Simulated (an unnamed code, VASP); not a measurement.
Sc3BAu: VASP beside the unnamed code

```
Sc B Au
1.0
     6.87556    0.00000    0.00000
    -3.43778    5.95441    0.00000
     0.00000    0.00000    4.50513
Sc B Au
6 2 2
Direct
  0.82289 0.64578 0.75000
  0.35422 0.17711 0.75000
  0.82289 0.17711 0.75000
  0.17711 0.35422 0.25000
  0.64578 0.82289 0.25000
  0.17711 0.82289 0.25000
  0.00000 0.00000 0.00000
  0.00000 0.00000 0.50000
  0.33333 0.66667 0.75000
  0.66667 0.33333 0.25000
```

Alike in both runs: functional PBE; k mesh 6 × 6 × 8; occupations gaussian, width 0.1 eV; no spin polarisation.

The unnamed code relaxed the structure, and its values are those at the end. VASP's run is a single point on that final structure, the one shown.

```csv
,VASP,unnamed code
version,VASP 6.6.1,unnamed code
potentials or method,"VASP PAW PBE potentials, release 64 (Sc_sv, B, Au)","scalar-relativistic, plane waves, PAW"
plane-wave cutoff (eV),520,420
valence electrons in the cell,94,110
```

|  | VASP | unnamed code | unnamed code less VASP |
| --- | --- | --- | --- |
| gap on the k mesh at the Fermi level (eV) | none | none | - |
| pressure (GPa) | 0.1 | 0.0 | -0.14 |
| rms of the force components (eV/Å) | 0.009 | 0.002 | -0.0063 |

A gap of «none» marks a metal or a gap that the smearing closes. VASP's potentials hold 94 valence electrons a cell and the unnamed code's 110, so a difference there can come from the potentials and not from the codes.

Neither program's run includes spin-orbit coupling.

Cost of the runs:

- unnamed code: 9.0 min of wall time on 1 thread of an Intel Xeon at 2.5 GHz (Skylake/Cascade Lake), started by `dft run input.yaml --threads 1 --pin off --max-ram 2560MiB --backend cpu --events-out ev --progress --plain --runs-dir out`.

Each time is that of a single run on a shared host, so it is rough. The unnamed code's time covers its whole relaxation, of 9 steps. The unnamed code was a development build. These times show the scale of the cost.
